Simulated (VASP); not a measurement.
Wanted: the native input for a VASP 6.6.1 run.

* Task: single point
* Functional: PBE
* Dispersion: D3(BJ)
* Potentials or basis: VASP PAW PBE potentials, release 64 (In_d, As)
* Cutoff: 400 eV
* k mesh: 9 × 9 × 1
* Occupations: gaussian, width 0.01 eV
* Spin: no spin polarisation
* Dipole correction: yes
* Further INCAR settings: ALGO = Normal; EDIFF = 1e-06; NBANDS = 16; NELMDL = -8

The structure of InAs lies in POSCAR:

```
InAs
1.0
    4.2860000000      0.0000000000      0.0000000000
   -2.1430000000      3.7117848806      0.0000000000
    0.0000000000      0.0000000000     28.0000000000
In As
1 1
Direct
    0.3333333333      0.6666666667      0.5076785714
    0.6666666667      0.3333333333      0.4923214286
```

These files were run (other wordings do the same):

INCAR

```
ALGO = Normal
DIPOL = 0.5 0.5 0.500
EDIFF = 1E-6
ENCUT = 400
GGA = PE
GGA_COMPAT = F
IDIPOL = 3
ISIF = 2
ISMEAR = 0
IVDW = 12
LASPH = T
LCHARG = T
LDIPOL = T
LELF = T
LREAL = F
LVACPOTAV = T
LVHAR = T
LWAVE = F
NBANDS = 16
NELM = 120
NELMDL = -8
PREC = Accurate
SIGMA = 0.01
```

KPOINTS

```
k-points
0
Gamma
  9 9 1
```

Potentials or basis: VASP PAW PBE potentials, release 64 (In_d, As).

Command:

```console
$ cat potpaw_PBE.64/In_d/POTCAR potpaw_PBE.64/As/POTCAR > POTCAR
$ mpirun -np 1 vasp_std > vasp.out
```

It gave:

```json
{
 "Largest force": "0.448 eV/Å",
 "Band gap on the k mesh": "0.51 eV (least direct gap 0.78 eV)",
 "Dispersion energy per atom": "-0.138 eV"
}
```

Caveat: spin-orbit coupling is left out, which moves the levels of the heavy elements.

Run time: 71 s on 1 thread of Intel(R) Xeon(R) 6975P-C (Granite Rapids) (shared host), peak memory 0.4 GiB.
